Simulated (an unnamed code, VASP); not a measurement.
**GaN in VASP and in the unnamed code**

```
Ga N
1.0
     0.00000    2.25350    2.25350
     2.25350    0.00000    2.25350
     2.25350    2.25350    0.00000
Ga N
1 1
Direct
  0.00000 0.00000 0.00000
  0.25000 0.25000 0.25000
```

Alike in both runs: task relaxation of cell and atoms; functional r2SCAN; k mesh 18 × 18 × 18; occupations fermi-dirac, width 0.1 eV; no spin polarisation.

|  | VASP | unnamed code |
| --- | --- | --- |
| version | VASP 6.6.1 | unnamed code |
| potentials or method | VASP PAW PBE potentials, release 64 (Ga_d, N) | PAW with the unnamed code's default frozen-core files, scalar-relativistic |
| plane-wave cutoff (eV) | 600 | 500 |
| valence electrons in the cell | 18 | 18 |

The unnamed code gave:

```
relaxed volume (Å³/atom)                                                      : 11.37
relaxed length of the cell vector where the two differ most in proportion (Å) : 3.180
```

What did VASP give for the same quantities?

Relaxed volume (Å³/atom): 11.44; relaxed length of the cell vector where the two differ most in proportion (Å): 3.187.

VASP's potentials were made for PBE, not for r2SCAN.

Noted on VASP's run: the relaxation stopped at its first step, so nothing moved.

How long it took:

|  | VASP | unnamed code |
| --- | --- | --- |
| wall time | not given | 40 s |
| run on | 1 core | 1 thread |
| processor | Intel Xeon 6975P-C (Granite Rapids) | Arm Neoverse V1 |
| launch command | `mpirun -np 1 vasp_std > vasp.out` | `dft run input.yaml --threads 1 --pin off --max-ram 3072MiB --backend cpu --events-out ev --progress --plain --runs-dir out` |

Each run was timed once on a shared host, so it is rough. The unnamed code's time covers its whole relaxation, of 4 steps. The unnamed code was a development build. These times show the scale of the cost.
